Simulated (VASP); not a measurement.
# ScSi15O32 (a cell with a defect) in VASP: single point with HSE06

Aim: the single point of ScSi15O32 (a cell with a defect) with HSE06.

All numbers are computed with VASP 6.6.1; they aren't measurements. Logs are shortened: lines on timing, memory, paths and dates and some standing lists are left out, and cuts for length are marked.

## Step 1: The cell of the first run

The cell holds a defect, 48 atoms: a = 10.098 Å, b = 10.098 Å, c = 10.098 Å, α = 119.58°, β = 119.58°, γ = 90.74°.

## Step 2: Single point, HSE06

The input, POSCAR:

```
ScSi15O32
1.0
   -5.0813926894      5.0813926894      7.0944098913
    5.0813926894     -5.0813926894      7.0944098913
    5.0813926894      5.0813926894     -7.0944098913
Si Sc O
15 1 32
Direct
    0.1223924411      0.1208181656      0.7433423650
    0.0804416276      0.6117408928      0.1895099037
    0.6094548110      0.0774567617      0.1893475034
    0.4985209224      0.2772036083      0.0117168121
    0.4436096903      0.7658191278      0.4769278132
    0.9857834142      0.2663681829      0.5138690420
    0.9751177046      0.7825211058     -0.0083895072
    0.0145946876      0.2346735513      0.0120720279
    0.0285160620      0.7455810636      0.5136955175
    0.5336959479      0.2109069240      0.4766081777
    0.5175204043      0.7088602863     -0.0082540207
    0.1586725643      0.1526409650      0.3110053896
    0.1445777324      0.6432283395      0.7886114954
    0.6380397349      0.1374316273      0.7748082993
    0.6529139043      0.6582823135      0.3109335152
    0.5923288081      0.5918056687      0.6837588138
    0.0653590463      0.1289844201      0.8712157673
    0.0253880088      0.6422895494      0.3269744406
    0.5359775857      0.0732214837      0.2997828833
    0.5379992270      0.5768945632      0.8371058980
    0.0228256730      0.4571804855      0.6580257500
    0.0556007345      0.9630024923      0.1849357595
    0.5746575048      0.4625889582      0.1917880454
    0.5105813923      0.9570754213      0.6478735849
    0.3067987192      0.2412229814      0.8701342610
    0.2642825614      0.7270718873      0.3007046765
    0.8020688055      0.1842656114      0.3276645958
    0.8001602955      0.7597207532      0.8365847528
    0.3486275567      0.1748768541      0.4202733333
    0.3290774107      0.6594758733      0.9233558572
    0.8232774620      0.1512849523      0.9101233409
    0.8462758770      0.7102750917      0.4623492471
    0.1181887700      0.2298133590      0.1925241435
    0.1338414749      0.6959880751      0.6552806906
    0.6381761929      0.1905270542      0.6474486354
    0.6305816997      0.7222912868      0.1854159769
    0.0593630403      0.4200431625      0.0738040832
    0.1132606366      0.9369162514      0.6146745291
    0.6088438873      0.3847474452      0.5332886779
    0.5775538310      0.8897092754      0.0408122890
    0.1162863619      0.2517067225      0.4620833003
    0.0954338634      0.7629457039      0.9234607185
    0.5883984844      0.2590694004      0.9103747799
    0.5716797727      0.7448514683      0.4196303374
    0.5157757914      0.1537770460      0.0737545364
    0.4253298840      0.6487957865      0.5338550900
    1.0016326449      0.1734278498      0.6121217444
    0.9638792444      0.6511702873      0.0411651243
```

The input, INCAR.step1:

```
  ALGO = Normal
  EDIFF = 1E-5
  ENCUT = 520
  GGA = PE
  GGA_COMPAT = F
  ISIF = 2
  ISMEAR = -1
  LASPH = T
  LCHARG = F
  LREAL = Auto
  LWAVE = T
  NBANDS = 162
  NELECT = 264.0
  NELM = 120
  PREC = Accurate
  SIGMA = 0.01
```

The input, INCAR.step2:

```
  ALGO = Normal
  EDIFF = 1E-6
  ENCUT = 520
  GGA = PE
  GGA_COMPAT = F
  HFSCREEN = 0.2079
  ISIF = 2
  ISMEAR = -1
  ISTART = 1
  LASPH = T
  LCHARG = F
  LHFCALC = T
  LREAL = Auto
  LWAVE = F
  NBANDS = 162
  NELECT = 264.0
  NELM = 120
  PREC = Accurate
  PRECFOCK = Fast
  SIGMA = 0.01
```

The input, KPOINTS:

```
k-points
0
Gamma
  1 1 1
```

Potentials or basis: VASP PAW PBE potentials, release 64 (Si, Sc_sv, O).

On the command line:

```
$ cat potpaw_PBE.64/Si/POTCAR potpaw_PBE.64/Sc_sv/POTCAR potpaw_PBE.64/O/POTCAR > POTCAR
$ cp INCAR.step1 INCAR
$ mpirun -np 1 vasp_gam > vasp.out
$ cp INCAR.step2 INCAR
$ mpirun -np 1 vasp_gam > vasp.out
```

OUTCAR:

```text
EDIFF = 1E-6
   ENCUT = 520
   GGA = PE
   HFSCREEN = 0.2079
   ISIF = 2
   ISMEAR = -1
   ISTART = 1
   LASPH = T
   LHFCALC = T
   LREAL = Auto
   NELECT = 264.0
   NELM = 120
   PREC = Accurate
   PRECFOCK = Fast

 ion  position               nearest neighbor table
   1  0.122  0.121  0.743-  17 1.62  25 1.62  38 1.63  47 1.63   6 3.11   9 3.11   4 3.12   8 3.12

   2  0.080  0.612  0.190-  48 1.63  26 1.63  37 1.63  18 1.64   5 3.03   7 3.07
   3  0.609  0.077  0.189-  40 1.63  19 1.63  45 1.63  27 1.64  10 3.03  11 3.07
   4  0.499  0.277  0.012-  23 1.62  43 1.63  45 1.63  25 1.63   1 3.12  14 3.12
   5  0.444  0.766  0.477-  46 1.59  44 1.64  24 1.64  26 1.65   2 3.03  14 3.13  16 3.21
   6  0.986  0.266  0.514-  41 1.63  27 1.63  21 1.63  47 1.63   1 3.11  13 3.13  12 3.13
   7  0.975  0.783  0.992-  28 1.59  22 1.64  42 1.64  48 1.65   2 3.07  13 3.13  12 3.13  16 3.22

   8  0.015  0.235  0.012-  33 1.62  31 1.62  37 1.63  17 1.63   1 3.12  14 3.12
   9  0.029  0.746  0.514-  32 1.63  18 1.63  34 1.63  38 1.63   1 3.11  13 3.13  15 3.13
  10  0.534  0.211  0.477-  39 1.59  29 1.64  35 1.64  19 1.65   3 3.03  14 3.13  16 3.21
  11  0.518  0.709  0.992-  20 1.59  36 1.64  30 1.64  40 1.65   3 3.07  13 3.13  15 3.13  16 3.22

  12  0.159  0.153  0.311-  29 1.61  22 1.61  33 1.63  41 1.63   6 3.13   7 3.13
  13  0.145  0.643  0.789-  30 1.62  42 1.62  34 1.64  21 1.64   6 3.13   7 3.13  11 3.13   9 3.13

  14  0.638  0.137  0.775-  24 1.62  35 1.62  31 1.63  43 1.63   4 3.12   8 3.12  10 3.13   5 3.13

  15  0.653  0.658  0.311-  44 1.61  36 1.61  23 1.63  32 1.63  11 3.13   9 3.13
  16  0.592  0.592  0.684-  20 1.95  28 1.95  39 1.96  46 1.96  10 3.21   5 3.21   7 3.22  11 3.22

  17  0.065  0.129  0.871-   1 1.62   8 1.63
  18  0.025  0.642  0.327-   9 1.63   2 1.64
  19  0.536  0.073  0.300-   3 1.63  10 1.65
  20  0.538  0.577  0.837-  11 1.59  16 1.95
  21  0.023  0.457  0.658-   6 1.63  13 1.64
  22  0.056  0.963  0.185-  12 1.61   7 1.64
[... 24 lines left out ...]
  47  0.002  0.173  0.612-   1 1.63   6 1.63
  48  0.964  0.651  0.041-   2 1.63   7 1.65

  LATTYP: Found a body centered tetragonal cell.
 ALAT       =    10.1627853788
 C/A-ratio  =     1.3961546224

  Lattice vectors:

 A1 = (  -5.0813926894,   5.0813926894,   7.0944098913)
 A2 = (   5.0813926894,  -5.0813926894,   7.0944098913)
 A3 = (   5.0813926894,   5.0813926894,  -7.0944098913)

Analysis of symmetry for initial positions (statically):
=====================================================================
 Subroutine PRICEL returns:
 Original cell was already a primitive cell.

 Routine SETGRP: Setting up the symmetry group for a
 body centered tetragonal supercell.

 Subroutine GETGRP returns: Found  1 space group operations
 (whereof  1 operations were pure point group operations)
 out of a pool of 16 trial point group operations.

The static configuration has the point symmetry C_1 .

Analysis of symmetry for dynamics (positions and initial velocities):
=====================================================================
 Subroutine PRICEL returns:
 Original cell was already a primitive cell.

 Routine SETGRP: Setting up the symmetry group for a
 body centered tetragonal supercell.

 Subroutine GETGRP returns: Found  1 space group operations
 (whereof  1 operations were pure point group operations)
 out of a pool of 16 trial point group operations.

The dynamic configuration has the point symmetry C_1 .

 Subroutine INISYM returns: Found  1 space group operations
 (whereof  1 operations are pure point group operations),
 and found     1 'primitive' translations

----------------------------------------------------------------------------------------

                                     Primitive cell

  volume of cell :     732.7263

  direct lattice vectors                    reciprocal lattice vectors
    -5.081392689  5.081392689  7.094409891     0.000000000  0.098398221  0.070478025
     5.081392689 -5.081392689  7.094409891     0.098398221  0.000000000  0.070478025
     5.081392689  5.081392689 -7.094409891     0.098398221  0.098398221  0.000000000

  length of vectors
    10.098106507 10.098106507 10.098106507     0.121034548  0.121034548  0.139156098

  position of ions in fractional coordinates (direct lattice)
     0.122392441  0.120818166  0.743342365
     0.080441628  0.611740893  0.189509904
     0.609454811  0.077456762  0.189347503
     0.498520922  0.277203608  0.011716812
     0.443609690  0.765819128  0.476927813
     0.985783414  0.266368183  0.513869042
[... 40 lines left out ...]
     0.001632645  0.173427850  0.612121744
     0.963879244  0.651170287  0.041165124

  ion indices of the primitive-cell ions
   primitive index   ion index
                 1           1
                 2           2
                 3           3
                 4           4
                 5           5
                 6           6
[... 40 lines left out ...]
                47          47
                48          48

----------------------------------------------------------------------------------------

 KPOINTS: k-points

Automatic generation of k-mesh.
 Grid dimensions read from file:
 generate k-points for:    1    1    1

 Generating k-lattice:

  Cartesian coordinates                     Fractional coordinates (reciprocal lattice)
     0.000000000  0.098398221  0.070478025     1.000000000  0.000000000 -0.000000000
     0.098398221  0.000000000  0.070478025     0.000000000  1.000000000 -0.000000000
     0.098398221  0.098398221  0.000000000     0.000000000  0.000000000  1.000000000

  Length of vectors
     0.121034548  0.121034548  0.139156098

  Shift w.r.t. Gamma in fractional coordinates (k-lattice)
     0.000000000  0.000000000  0.000000000

 Subroutine IBZKPT returns following result:
 ===========================================

 Found      1 irreducible k-points:

 Following reciprocal coordinates:
            Coordinates               Weight
  0.000000  0.000000  0.000000      1.000000
   k-points           NKPTS =      1   k-points in BZ     NKDIM =      1   number of bands    NBANDS=    162
   number of dos      NEDOS =    301   number of ions     NIONS =     48
   total plane-waves  NPLWV = 512000
   dimension x,y,z NGX =    80 NGY =   80 NGZ =   80
   dimension x,y,z NGXF=   160 NGYF=  160 NGZF=  160
   ions per type =              15   1  32
   NGX,Y,Z   is equivalent  to a cutoff of  13.17, 13.17, 13.17 a.u.
   NGXF,Y,Z  is equivalent  to a cutoff of  26.34, 26.34, 26.34 a.u.
 SYSTEM =  unknown system
   PREC   = accura    normal or accurate (medium, high low for compatibility)
   ISTART =      1    job   : 0-new  1-cont  2-samecut
   ICHARG =      0    charge: 1-file 2-atom 10-const
   ISPIN  =      1    spin polarized calculation?
   LNONCOLLINEAR =      F non collinear calculations
   LSORBIT =      F    spin-orbit coupling
   LASPH  =      T    aspherical Exc in radial PAW
   ENCUT  =  520.0 eV  38.22 Ry    6.18 a.u.  18.78 18.78 18.78*2*pi/ulx,y,z
   NELM   =    120;   NELMIN=  2; NELMDL=  0     # of ELM steps
   EDIFF  = 0.1E-05   stopping-criterion for ELM
   LREAL  =      T    real-space projection
   EDIFFG = 0.1E-04   stopping-criterion for IOM
   NSW    =      0    number of steps for IOM
   IBRION =     -1    ionic relax: 0-MD 1-quasi-New 2-CG
   NFREE  =      0    steps in history (QN), initial steepest desc. (CG)
   ISIF   =      2    stress and relaxation
   ISYM   =      3    0-nonsym 1-usesym 2-fastsym
   POTIM  = 0.5000    time-step for ionic-motion
   TEBEG  =    0.0;   TEEND  =   0.0 temperature during run
   PSTRESS=    0.0 pullay stress
   NELECT =     264.0000    total number of electrons
   NUPDOWN=      -1.0000    fix difference up-down
   EMIN   =  10.00;   EMAX   =-10.00  energy-range for DOS
   EFERMI =   0.00;   METHOD = LEGACY
   ISMEAR =    -1;   SIGMA  =   0.01  broadening in eV -4-tet -1-fermi 0-gaus
   EFERMI_NEDOS =   21; number of points for ismear=-14 and -15
   IALGO  =     38    algorithm
   IMIX   =      1    mixing-type and parameters
     AMIX     =   0.40;   BMIX     =  1.00
     AMIX_MAG =   1.60;   BMIX_MAG =  1.00
  volume/ion in A,a.u.               =      15.27       103.01
  Fermi-wavevector in a.u.,A,eV,Ry     =   1.164919  2.201377 18.463584  1.357035
  Thomas-Fermi vector in A             =   2.301451
   LORBIT       =      0    0 simple, 1 ext, 2 COOP (PROOUT), +10 PAW based schemes
   GGA     = PE    functional components
   LHFCALC =     T    Hartree Fock is set to
   PRECFOCK=fast      Normal, Fast or Accurate (Low or Medium for compatibility)
   ENCUT4O =  -1.0   cutoff for four orbital integrals eV
   NKREDX  =     1    reduce k-point grid by
   NKREDY  =     1    reduce k-point grid by
   NKREDZ  =     1    reduce k-point grid by
   AEXX    =    0.2500 exact exchange contribution
   HFSCREEN=    0.2079 screening length (either q_TF or 0.3 A-1)
   HFSCREENC=   0.2079 screening length for correlation (either q_TF or 0.3 A-1)
   ENCUTFOCK=  -1.0 apply spherical cutoff to Coloumb kernel
   IVDW    =     0    specifies the selected vdW correction
   LEPSILON=     F    determine dielectric tensor
   LRPA    =     F    only Hartree local field effects (RPA)
 non-spin polarized calculation
  energy-cutoff  :      520.00
  volume of cell :      732.73
 maximum number of plane-waves:      9870
 NGX is ok and might be reduce to    80

 number of electron     264.0000001 magnetization

 Free energy of the ion-electron system (eV)
  ---------------------------------------------------
  ext. energy  EPLUGINS =         0.00000000
  ---------------------------------------------------
  free energy    TOTEN  =      -465.71541142 eV

  energy without entropy =     -465.71541142  energy(sigma->0) =     -465.71541142

 E-fermi :  -0.7447     XC(G=0):  -6.8083

 val. band max:       -1.0627170633   @ k =   0.0000   0.0000   0.0000
 cond. band min:       5.6132638059   @ k =   0.0000   0.0000   0.0000
 fundamental gap:      6.6759808691
 Fermi energy:        -0.7446650338

 k-point     1 :       0.0000    0.0000    0.0000
  band No.  band energies     occupation
      1     -50.5376      2.00000
      2     -27.8593      2.00000
      3     -27.8288      2.00000
      4     -27.8270      2.00000
      5     -22.5618      2.00000
      6     -22.1101      2.00000
[... 136 lines left out ...]
    143       8.4528      0.00000
    144       8.6368      0.00000
 [bands above 144 left out]

------------------------ aborting loop because EDIFF is reached ----------------------------------------

  FORCE on cell =-STRESS in cart. coord.  units (eV):
  Direction    XX          YY          ZZ          XY          YZ          ZX
  --------------------------------------------------------------------------------------
  -------------------------------------------------------------------------------------
  Total      -11.2287189    -11.2013780    -13.7527335      0.0728986      0.0240533     -0.0522617
  in kB      -24.5526858    -24.4929024    -30.0716891      0.1593999      0.0525950     -0.1142752
  external PRESSURE =     -26.3724258 kB  Pullay stress =       0.0000000 kB

 VOLUME and BASIS-vectors are now :
 -----------------------------------------------------------------------------
  energy-cutoff  :      520.00
  volume of cell :      732.73
      direct lattice vectors                 reciprocal lattice vectors
    -5.081392689  5.081392689  7.094409891     0.000000000  0.098398221  0.070478025
     5.081392689 -5.081392689  7.094409891     0.098398221  0.000000000  0.070478025
     5.081392689  5.081392689 -7.094409891     0.098398221  0.098398221  0.000000000

 POSITION                                       TOTAL-FORCE (eV/Angst)
 -----------------------------------------------------------------------------------
      3.76921      3.78521     -3.54814        -0.016758     -0.014571     -0.000863
      3.66271     -1.73677      3.56617        -0.039739     -0.063469     -0.000346
     -1.74114      3.66544      3.52992        -0.065519     -0.038730      0.010538
     -1.06506      1.18414      5.42018         0.050231     -0.051788      0.012921
      4.06073      0.78618      5.19666         0.033721     -0.010069      0.006843
     -1.04446      6.26680      5.23768         0.040707     -0.004334     -0.025400
[... 40 lines left out ...]
      3.98339      2.23747     -3.10069        -0.063649      0.177450      0.309609
     -1.37982      1.79817     11.16578         0.107221      0.244092      0.295025
 -----------------------------------------------------------------------------------
    total drift:                                0.011563      0.001078     -0.002699

  FREE ENERGIE OF THE ION-ELECTRON SYSTEM (eV)
  ---------------------------------------------------
  free  energy   TOTEN  =      -465.7154114163 eV

  energy  without entropy=     -465.7154114163  energy(sigma->0) =     -465.71541142
```

Run time: 45 min. Hardware: 1 thread of Intel Xeon 8259CL, shared host; peak memory 1.2 GiB.

Results:

* Free energy: -465.7154 eV
* Largest force: 0.565 eV/Å

Forces on the atoms (eV/Å):
```
Si  -0.017 -0.015 -0.001
Si  -0.040 -0.063  0.000
Si  -0.066 -0.039  0.011
Si   0.050 -0.052  0.013
Si   0.034 -0.010  0.007
Si   0.041 -0.004 -0.025
Si   0.047 -0.045  0.036
Si  -0.054  0.056 -0.010
Si  -0.003  0.044  0.017
Si  -0.013  0.037 -0.017
Si  -0.050  0.048 -0.035
Si   0.053  0.073  0.003
Si   0.042  0.045  0.003
Si   0.028  0.026  0.001
Si   0.071  0.047 -0.005
Sc   0.006  0.004  0.003
O    0.199 -0.148  0.257
O    0.120  0.069  0.220
O    0.226 -0.010  0.401
O    0.555 -0.043 -0.011
O   -0.202  0.139  0.262
O   -0.123 -0.109  0.276
O   -0.099 -0.134  0.213
O   -0.196  0.054  0.268
O   -0.142  0.198 -0.262
O   -0.018  0.221 -0.402
O    0.065  0.119 -0.220
O   -0.041  0.552  0.003
O   -0.073 -0.133  0.161
O   -0.062 -0.187  0.266
O    0.065 -0.168  0.291
O   -0.205 -0.169  0.212
O   -0.144 -0.097 -0.216
O    0.152 -0.195 -0.246
O    0.057 -0.194 -0.269
O   -0.109 -0.125 -0.275
O    0.148  0.047 -0.198
O    0.174 -0.087 -0.301
O   -0.196  0.047 -0.526
O    0.243  0.112 -0.297
O   -0.172 -0.199 -0.216
O   -0.188 -0.064 -0.273
O   -0.171  0.062 -0.291
O   -0.132 -0.067 -0.154
O    0.051  0.140  0.195
O    0.046 -0.199  0.527
O   -0.064  0.177  0.310
O    0.107  0.244  0.295
```

Caveat: the k points lie up to 0.76 Å⁻¹ apart; the cell carries a net charge on a neutralising background, which shifts energy and pressure; the cell is charged against a uniform background, so pressure and absolute levels hang on convention; the PAW data sets were made with another functional, which shifts forces and pressure a little.
